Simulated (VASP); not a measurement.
A run of VASP 6.6.1 is set up as follows.

Contents of INCAR:

```
PREC = Accurate
ENCUT = 520
EDIFF = 1E-6
ISMEAR = -1
SIGMA = 0.05
LREAL = Auto
LASPH = T
NELM = 100
ALGO = Normal
ISIF = 2
LWAVE = F
LCHARG = F
GGA = PS
NBANDS = 358
```

Contents of KPOINTS:

```
Automatic mesh
0
Gamma
  1 1 1
```

Contents of POSCAR:

```
PbSe
1.0
   12.2000000000      0.0000000000      0.0000000000
    0.0000000000     12.2000000000      0.0000000000
    0.0000000000      0.0000000000     12.2000000000
Se Pb
32 32
Direct
    0.2500000000      0.0000000000      0.0000000000
    0.2500000000      0.0000000000      0.5000000000
    0.2500000000      0.5000000000      0.0000000000
    0.2500000000      0.5000000000      0.5000000000
    0.7500000000      0.0000000000      0.0000000000
    0.7500000000      0.0000000000      0.5000000000
    0.7500000000      0.5000000000      0.0000000000
    0.7500000000      0.5000000000      0.5000000000
    0.0000000000      0.2500000000      0.0000000000
    0.0000000000      0.2500000000      0.5000000000
    0.0000000000      0.7500000000      0.0000000000
    0.0000000000      0.7500000000      0.5000000000
    0.5000000000      0.2500000000      0.0000000000
    0.5000000000      0.2500000000      0.5000000000
    0.5000000000      0.7500000000      0.0000000000
    0.5000000000      0.7500000000      0.5000000000
    0.0000000000      0.0000000000      0.2500000000
    0.0000000000      0.0000000000      0.7500000000
    0.0000000000      0.5000000000      0.2500000000
    0.0000000000      0.5000000000      0.7500000000
    0.5000000000      0.0000000000      0.2500000000
    0.5000000000      0.0000000000      0.7500000000
    0.5000000000      0.5000000000      0.2500000000
    0.5000000000      0.5000000000      0.7500000000
    0.2500000000      0.2500000000      0.2500000000
    0.2500000000      0.2500000000      0.7500000000
    0.2500000000      0.7500000000      0.2500000000
    0.2500000000      0.7500000000      0.7500000000
    0.7500000000      0.2500000000      0.2500000000
    0.7500000000      0.2500000000      0.7500000000
    0.7500000000      0.7500000000      0.2500000000
    0.7500000000      0.7500000000      0.7500000000
    0.0000000000      0.0000000000      0.0000000000
    0.0000000000      0.0000000000      0.5000000000
    0.0000000000      0.5000000000      0.0000000000
    0.0000000000      0.5000000000      0.5000000000
    0.5000000000      0.0000000000      0.0000000000
    0.5000000000      0.0000000000      0.5000000000
    0.5000000000      0.5000000000      0.0000000000
    0.5000000000      0.5000000000      0.5000000000
    0.2500000000      0.2500000000      0.0000000000
    0.2500000000      0.2500000000      0.5000000000
    0.2500000000      0.7500000000      0.0000000000
    0.2500000000      0.7500000000      0.5000000000
    0.7500000000      0.2500000000      0.0000000000
    0.7500000000      0.2500000000      0.5000000000
    0.7500000000      0.7500000000      0.0000000000
    0.7500000000      0.7500000000      0.5000000000
    0.2500000000      0.0000000000      0.2500000000
    0.2500000000      0.0000000000      0.7500000000
    0.2500000000      0.5000000000      0.2500000000
    0.2500000000      0.5000000000      0.7500000000
    0.7500000000      0.0000000000      0.2500000000
    0.7500000000      0.0000000000      0.7500000000
    0.7500000000      0.5000000000      0.2500000000
    0.7500000000      0.5000000000      0.7500000000
    0.0000000000      0.2500000000      0.2500000000
    0.0000000000      0.2500000000      0.7500000000
    0.0000000000      0.7500000000      0.2500000000
    0.0000000000      0.7500000000      0.7500000000
    0.5000000000      0.2500000000      0.2500000000
    0.5000000000      0.2500000000      0.7500000000
    0.5000000000      0.7500000000      0.2500000000
    0.5000000000      0.7500000000      0.7500000000
```

Potentials or basis: VASP PAW PBE potentials, release 64 (Se, Pb_d).

The run is started by

```sh
$ cat potpaw_PBE.64/Se/POTCAR potpaw_PBE.64/Pb_d/POTCAR > POTCAR
$ mpirun -np 1 vasp_gam > vasp.out
```

Problem. Estimate the pressure.

Solution. 2.2 GPa.

Caveat: the k points lie up to 0.52 Å⁻¹ apart; the PAW data sets were made with another functional, which shifts forces and pressure a little.

Cost: the PBEsol single point behind this (64 atoms in its input) needed 23 min (wall time) on one MPI rank of virtual AMD Turin. The host was shared with other jobs.
